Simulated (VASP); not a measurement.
Write the native input for VASP 6.6.1 that does the following.

```yaml
Task: single point
Functional: LDA
Potentials_or_basis: VASP PAW LDA potentials, release 64 (O, Zr_sv, C)
Cutoff: 520 eV
k_mesh: 12 × 12 × 1
Occupations: gaussian, width 0.03 eV
Spin: no spin polarisation
Dipole_correction: yes
Further_INCAR_settings: ALGO = Normal; EDIFF = 1e-06; NBANDS = 28; NELMDL = -8
```

The structure of Zr2CO2 lies in POSCAR:

```
Zr2CO2
1.0
    3.2601738932      0.0000000000      0.0000000000
   -1.6300869466      2.8233934123      0.0000000000
    0.0000000000      0.0000000000     33.0000000016
O Zr C
2 2 1
Direct
    0.6666666667      0.3333333333      0.2127490579
    0.3333333333      0.6666666667      0.3508873057
    0.3333333333      0.6666666667      0.2399745061
    0.6666666667      0.3333333333      0.3236618575
    0.0000000000      0.0000000000      0.2818181818
```

The input as run:

INCAR

```
PREC = Accurate
ENCUT = 520
EDIFF = 1E-6
ISMEAR = 0
SIGMA = 0.03
LREAL = False
LASPH = True
NELM = 120
ALGO = Normal
ISIF = 2
LWAVE = False
LCHARG = True
LDIPOL = True
IDIPOL = 3
DIPOL = 0.5 0.5 0.282
GGA = CA
LELF = True
LVHAR = True
LVACPOTAV = True
NBANDS = 28
GGA_COMPAT = False
NELMDL = -8
```

KPOINTS

```
Automatic mesh
0
Gamma
  12 12 1
```

Potentials or basis: VASP PAW LDA potentials, release 64 (O, Zr_sv, C).

Run with:

```console
$ cat potpaw_LDA.64/O/POTCAR potpaw_LDA.64/Zr_sv/POTCAR potpaw_LDA.64/C/POTCAR > POTCAR
$ mpirun -np 1 vasp_std > vasp.out
```

Results of the run:

```
Largest force          : 0.054 eV/Å
Band gap on the k mesh : 0.93 eV (least direct gap 1.82 eV)
```

It took 5.5 min on 1 thread of Intel Xeon 8481C (shared host), peak memory 0.38 GiB.
